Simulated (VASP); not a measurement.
# V2GeO2 (P-3m1) in VASP: notebook

V2GeO2 is run at these levels: PBE; tasks: single point.

Everything below comes from runs of VASP 6.6.1. Logs are shortened: lines on timing, memory, paths and dates and some standing lists are left out, and cuts for length are marked.

## 1. The cell of the first run

It takes space group P-3m1 (No. 164, trigonal). The conventional cell has a = 3.073 Å, b = 3.073 Å, c = 8.300 Å, α = 90.00°, β = 90.00°, γ = 120.00°. V (site symmetry 3m) has 3 O at 1.91 Å within 2.5 Å. Ge (site symmetry -3m) has 6 V at 2.72 Å and 6 Ge at 3.07 Å and 6 O at 3.29 Å within 3.6 Å. Within 2.5 Å of O (site symmetry 3m) lie 3 V at 1.91 Å.

## 2. Single point, PBE, collinear spin, ferromagnetic start

INCAR

```
SYSTEM = V2GeO2
PREC = Accurate ; ENCUT = 520
EDIFF = 1E-7 ; ISMEAR = 0
SIGMA = 0.15 ; LREAL = .False.
LASPH = .True. ; NELM = 150
ALGO = Normal ; ISIF = 2
LWAVE = .False. ; LCHARG = .False.
ISPIN = 2 ; MAGMOM = 2 2 0 0 0
LORBIT = 11 ; LMAXMIX = 4
GGA = PE ; NBANDS = 38
```

KPOINTS

```
regular mesh
0
Gamma
  4 4 2
  0 0 0
```

POSCAR

```
V2GeO2
1.0
    3.0728456591      0.0000000000      0.0000000000
   -1.5364228295      2.6611624027      0.0000000000
    0.0000000000      0.0000000000      8.3001877156
V Ge O
2 1 2
Direct
    0.3333333333      0.6666666667      0.2477393932
    0.6666666667      0.3333333333      0.7522606068
    0.0000000000      0.0000000000      0.0000000000
    0.6666666667      0.3333333333      0.3337287832
    0.3333333333      0.6666666667      0.6662712168
```

Potentials or basis: VASP PAW PBE potentials, release 64 (V_sv, Ge_d, O).

Command:

```
$ cat potpaw_PBE.64/V_sv/POTCAR potpaw_PBE.64/Ge_d/POTCAR potpaw_PBE.64/O/POTCAR > POTCAR
$ mpirun -np 1 vasp_std > vasp.out
```

OUTCAR:

```text
SYSTEM = V2GeO2
   PREC = Accurate
   ENCUT = 520
   EDIFF = 1E-7
   ISMEAR = 0
   LREAL = .False.
   LASPH = .True.
   NELM = 150
   ISIF = 2
   ISPIN = 2
   LORBIT = 11
   GGA = PE

 ion  position               nearest neighbor table
   1  0.333  0.667  0.248-   4 1.91   4 1.91   4 1.91   3 2.72   3 2.72   3 2.72
   2  0.667  0.333  0.752-   5 1.91   5 1.91   5 1.91   3 2.72   3 2.72   3 2.72
   3  0.000  0.000  0.000-   1 2.72   2 2.72   1 2.72   2 2.72   2 2.72   1 2.72
   4  0.667  0.333  0.334-   1 1.91   1 1.91   1 1.91
   5  0.333  0.667  0.666-   2 1.91   2 1.91   2 1.91

  LATTYP: Found a hexagonal cell.
 ALAT       =     3.0728456591
 C/A-ratio  =     2.7011404530

  Lattice vectors:

 A1 = (   3.0728456591,   0.0000000000,   0.0000000000)
 A2 = (  -1.5364228295,   2.6611624027,   0.0000000000)
 A3 = (   0.0000000000,   0.0000000000,   8.3001877156)

Analysis of symmetry for initial positions (statically):
=====================================================================
 Subroutine PRICEL returns:
 Original cell was already a primitive cell.

 Routine SETGRP: Setting up the symmetry group for a
 hexagonal supercell.

 Subroutine GETGRP returns: Found 12 space group operations
 (whereof 12 operations were pure point group operations)
 out of a pool of 24 trial point group operations.

The static configuration has the point symmetry D_3d.

Analysis of symmetry for dynamics (positions and initial velocities):
=====================================================================
 Subroutine PRICEL returns:
 Original cell was already a primitive cell.

 Routine SETGRP: Setting up the symmetry group for a
 hexagonal supercell.

 Subroutine GETGRP returns: Found 12 space group operations
 (whereof 12 operations were pure point group operations)
 out of a pool of 24 trial point group operations.

The dynamic configuration has the point symmetry D_3d.

Analysis of structural, dynamic, and magnetic symmetry:
=====================================================================
 Subroutine PRICEL returns:
 Original cell was already a primitive cell.

 Routine SETGRP: Setting up the symmetry group for a
 hexagonal supercell.

 Subroutine GETGRP returns: Found 12 space group operations
 (whereof 12 operations were pure point group operations)
 out of a pool of 24 trial point group operations.

The overall configuration has the point symmetry D_3d.

 Subroutine INISYM returns: Found 12 space group operations
 (whereof 12 operations are pure point group operations),
 and found     1 'primitive' translations

----------------------------------------------------------------------------------------

                                     Primitive cell

  volume of cell :      67.8735

  direct lattice vectors                    reciprocal lattice vectors
     3.072845659  0.000000000  0.000000000     0.325431249  0.187887819  0.000000000
    -1.536422829  2.661162403  0.000000000     0.000000000  0.375775638  0.000000000
     0.000000000  0.000000000  8.300187716     0.000000000  0.000000000  0.120479203

  length of vectors
     3.072845659  3.072845659  8.300187716     0.375775638  0.375775638  0.120479203

  position of ions in fractional coordinates (direct lattice)
     0.333333333  0.666666667  0.247739393
     0.666666667  0.333333333  0.752260607
     0.000000000  0.000000000  0.000000000
     0.666666667  0.333333333  0.333728783
     0.333333333  0.666666667  0.666271217

  ion indices of the primitive-cell ions
   primitive index   ion index
                 1           1
                 2           2
                 3           3
                 4           4
                 5           5

----------------------------------------------------------------------------------------

 KPOINTS: regular mesh

Automatic generation of k-mesh.
 Grid dimensions read from file:
 generate k-points for:    4    4    2

 Generating k-lattice:

  Cartesian coordinates                     Fractional coordinates (reciprocal lattice)
     0.081357812  0.046971955  0.000000000     0.250000000 -0.000000000  0.000000000
     0.000000000  0.093943910  0.000000000     0.000000000  0.250000000  0.000000000
     0.000000000  0.000000000  0.060239601     0.000000000  0.000000000  0.500000000

  Length of vectors
     0.093943910  0.093943910  0.060239601

  Shift w.r.t. Gamma in fractional coordinates (k-lattice)
     0.000000000  0.000000000  0.000000000

 Subroutine IBZKPT returns following result:
 ===========================================

 Found      8 irreducible k-points:

 Following reciprocal coordinates:
            Coordinates               Weight
  0.000000  0.000000  0.000000      1.000000
  0.250000  0.000000  0.000000      6.000000
  0.500000  0.000000  0.000000      3.000000
  0.250000  0.250000  0.000000      6.000000
  0.000000  0.000000  0.500000      1.000000
  0.250000  0.000000  0.500000      6.000000
  0.500000  0.000000  0.500000      3.000000
  0.250000  0.250000  0.500000      6.000000
   k-points           NKPTS =      8   k-points in BZ     NKDIM =      8   number of bands    NBANDS=     38
   number of dos      NEDOS =    301   number of ions     NIONS =      5
   total plane-waves  NPLWV =  36864
   dimension x,y,z NGX =    24 NGY =   24 NGZ =   64
   dimension x,y,z NGXF=    48 NGYF=   48 NGZF=  128
   ions per type =               2   1   2
   NGX,Y,Z   is equivalent  to a cutoff of  12.98, 12.98, 12.82 a.u.
   NGXF,Y,Z  is equivalent  to a cutoff of  25.97, 25.97, 25.64 a.u.
 SYSTEM =  V2GeO2
   PREC   = accura    normal or accurate (medium, high low for compatibility)
   ISTART =      0    job   : 0-new  1-cont  2-samecut
   ICHARG =      2    charge: 1-file 2-atom 10-const
   ISPIN  =      2    spin polarized calculation?
   LNONCOLLINEAR =      F non collinear calculations
   LSORBIT =      F    spin-orbit coupling
   LASPH  =      T    aspherical Exc in radial PAW
   ENCUT  =  520.0 eV  38.22 Ry    6.18 a.u.   5.71  5.71 15.43*2*pi/ulx,y,z
   NELM   =    150;   NELMIN=  2; NELMDL= -5     # of ELM steps
   EDIFF  = 0.1E-06   stopping-criterion for ELM
   LREAL  =      F    real-space projection
   EDIFFG = 0.1E-05   stopping-criterion for IOM
   NSW    =      0    number of steps for IOM
   IBRION =     -1    ionic relax: 0-MD 1-quasi-New 2-CG
   NFREE  =      0    steps in history (QN), initial steepest desc. (CG)
   ISIF   =      2    stress and relaxation
   ISYM   =      2    0-nonsym 1-usesym 2-fastsym
   POTIM  = 0.5000    time-step for ionic-motion
   TEBEG  =    0.0;   TEEND  =   0.0 temperature during run
   PSTRESS=    0.0 pullay stress
   NELECT =      52.0000    total number of electrons
   NUPDOWN=      -1.0000    fix difference up-down
   EMIN   =  10.00;   EMAX   =-10.00  energy-range for DOS
   EFERMI =   0.00;   METHOD = LEGACY
   ISMEAR =     0;   SIGMA  =   0.15  broadening in eV -4-tet -1-fermi 0-gaus
   EFERMI_NEDOS =   21; number of points for ismear=-14 and -15
   IALGO  =     38    algorithm
   IMIX   =      4    mixing-type and parameters
     AMIX     =   0.40;   BMIX     =  1.00
     AMIX_MAG =   1.60;   BMIX_MAG =  1.00
  volume/ion in A,a.u.               =      13.57        91.61
  Fermi-wavevector in a.u.,A,eV,Ry     =   1.497991  2.830793 30.531170  2.243978
  Thomas-Fermi vector in A             =   2.609808
   LORBIT       =     11    0 simple, 1 ext, 2 COOP (PROOUT), +10 PAW based schemes
   GGA     = PE    functional components
   LHFCALC =     F    Hartree Fock is set to
   AEXX    =    0.0000 exact exchange contribution
   IVDW    =     0    specifies the selected vdW correction
   LEPSILON=     F    determine dielectric tensor
   LRPA    =     F    only Hartree local field effects (RPA)
 spin polarized calculation
 Gauss-broadening in eV      SIGMA  =   0.15
  energy-cutoff  :      520.00
  volume of cell :       67.87
 maximum number of plane-waves:      1855
 NGX is ok and might be reduce to    24

 number of electron      51.9999997 magnetization       3.3749636

 Free energy of the ion-electron system (eV)
  ---------------------------------------------------
  ext. energy  EPLUGINS =         0.00000000
  ---------------------------------------------------
  free energy    TOTEN  =       -39.72185322 eV

  energy without entropy =      -39.69192647  energy(sigma->0) =      -39.70688985

 E-fermi :   6.7822     XC(G=0): -11.1265

 val. band max:        6.7544323024   @ k =   0.2500   0.2500   0.0000
 cond. band min:       6.8089105097   @ k =   0.5000   0.0000   0.0000
 fundamental gap:      0.0544782073
 Fermi energy:         6.7822133010

 spin component 1

 k-point     1 :       0.0000    0.0000    0.0000
  band No.  band energies     occupation
      1     -58.7382      1.00000
      2     -58.7381      1.00000
      3     -32.5794      1.00000
      4     -32.5752      1.00000
      5     -32.5327      1.00000
      6     -32.5327      1.00000
[... 30 lines left out ...]
     37      14.2662      0.00000
     38      14.8749      0.00000

 k-point     2 :       0.2500    0.0000    0.0000
  band No.  band energies     occupation
      1     -58.7248      1.00000
      2     -58.7247      1.00000
      3     -32.6640      1.00000
      4     -32.6639      1.00000
      5     -32.5598      1.00000
      6     -32.5596      1.00000
[... 30 lines left out ...]
     37      15.1239      0.00000
     38      15.5563      0.00000
[... 203 lines left out ...]
     37      14.6526      0.00000
     38      15.3527      0.00000

 k-point     8 :       0.2500    0.2500    0.5000
  band No.  band energies     occupation
      1     -58.7113      1.00000
      2     -58.7113      1.00000
      3     -32.7440      1.00000
      4     -32.7439      1.00000
      5     -32.6315      1.00000
      6     -32.6313      1.00000
[... 30 lines left out ...]
     37      15.2228      0.00000
     38      15.5581      0.00000
 Fermi energy:         6.7822133010

 spin component 2

 k-point     1 :       0.0000    0.0000    0.0000
  band No.  band energies     occupation
      1     -57.0659      1.00000
      2     -57.0658      1.00000
      3     -30.8975      1.00000
      4     -30.8975      1.00000
      5     -30.8972      1.00000
      6     -30.8972      1.00000
[... 30 lines left out ...]
     37      14.2916      0.00000
     38      15.0862      0.00000

 k-point     2 :       0.2500    0.0000    0.0000
  band No.  band energies     occupation
      1     -57.0515      1.00000
      2     -57.0515      1.00000
      3     -31.0433      1.00000
      4     -31.0431      1.00000
      5     -30.9268      1.00000
      6     -30.9266      1.00000
[... 30 lines left out ...]
     37      15.5823      0.00000
     38      15.9849      0.00000
[... 203 lines left out ...]
     37      14.8758      0.00000
     38      15.5876      0.00000

 k-point     8 :       0.2500    0.2500    0.5000
  band No.  band energies     occupation
      1     -57.0371      1.00000
      2     -57.0371      1.00000
      3     -31.1336      1.00000
      4     -31.1334      1.00000
      5     -31.0049      1.00000
      6     -31.0047      1.00000
[... 30 lines left out ...]
     37      15.4797      0.00000
     38      16.1140      0.00000

------------------------ aborting loop because EDIFF is reached ----------------------------------------

  FORCE on cell =-STRESS in cart. coord.  units (eV):
  Direction    XX          YY          ZZ          XY          YZ          ZX
  --------------------------------------------------------------------------------------
  -------------------------------------------------------------------------------------
  Total        0.4126393      0.4126393      0.3236467      0.0000000      0.0000000     -0.0000000
  in kB        9.7404963      9.7404963      7.6397949      0.0000000      0.0000000     -0.0000000
  external PRESSURE =       9.0402625 kB  Pullay stress =       0.0000000 kB

 VOLUME and BASIS-vectors are now :
 -----------------------------------------------------------------------------
  energy-cutoff  :      520.00
  volume of cell :       67.87
      direct lattice vectors                 reciprocal lattice vectors
     3.072845659  0.000000000  0.000000000     0.325431249  0.187887819  0.000000000
    -1.536422829  2.661162403  0.000000000     0.000000000  0.375775638  0.000000000
     0.000000000  0.000000000  8.300187716     0.000000000  0.000000000  0.120479203

 POSITION                                       TOTAL-FORCE (eV/Angst)
 -----------------------------------------------------------------------------------
     -0.00000      1.77411      2.05628        -0.000000      0.000000     -0.062697
      1.53642      0.88705      6.24390         0.000000     -0.000000      0.062697
      0.00000      0.00000      0.00000         0.000000      0.000000      0.000000
      1.53642      0.88705      2.77001         0.000000      0.000000      0.068640
     -0.00000      1.77411      5.53018        -0.000000      0.000000     -0.068640
 -----------------------------------------------------------------------------------
    total drift:                                0.000000     -0.000000      0.000000

  FREE ENERGIE OF THE ION-ELECTRON SYSTEM (eV)
  ---------------------------------------------------
  free  energy   TOTEN  =       -39.7218532203 eV

  energy  without entropy=      -39.6919264716  energy(sigma->0) =      -39.70688985

 total charge

# of ion       s       p       d       tot
------------------------------------------
    1        2.241   6.226   3.092  11.559
    2        2.241   6.226   3.092  11.559
    3        1.153   1.191  10.027  12.371
    4        1.574   3.460   0.000   5.034
    5        1.574   3.460   0.000   5.034
--------------------------------------------------
tot          8.783  20.563  16.211  45.557

 magnetization (x)

# of ion       s       p       d       tot
------------------------------------------
    1        0.019   0.014   1.633   1.666
    2        0.019   0.014   1.633   1.666
    3       -0.021  -0.084   0.017  -0.088
    4       -0.002  -0.064   0.000  -0.066
    5       -0.002  -0.064   0.000  -0.066
--------------------------------------------------
tot          0.013  -0.183   3.283   3.113
```

Run time: 69 s. Hardware: 1 thread of Oxide Virtual Turin-like, shared host; peak memory 0.19 GiB.

Results:

```yaml
Free_energy: -39.7219 eV
Pressure: 0.9 GPa
Largest_force: 0.069 eV/Å
Net_moment: 3.37 μB per cell
Site_moments: V +1.67; Ge -0.09; O -0.07 μB
Valence_electrons_inside_the_program's_atomic_spheres: V 11.56; Ge 12.37; O 5.03
```

Forces in eV/Å, atoms in the order of the input:
```
V    0.000  0.000 -0.063
V    0.000  0.000  0.063
Ge   0.000  0.000  0.000
O    0.000  0.000  0.069
O    0.000  0.000 -0.069
```

Stress tensor (GPa, compression positive):
```
0.97 0.00 0.00
0.00 0.97 0.00
0.00 0.00 0.76
```

Caveat: the k points lie up to 0.59 Å⁻¹ apart.

(Continued in part 2 of 2.)
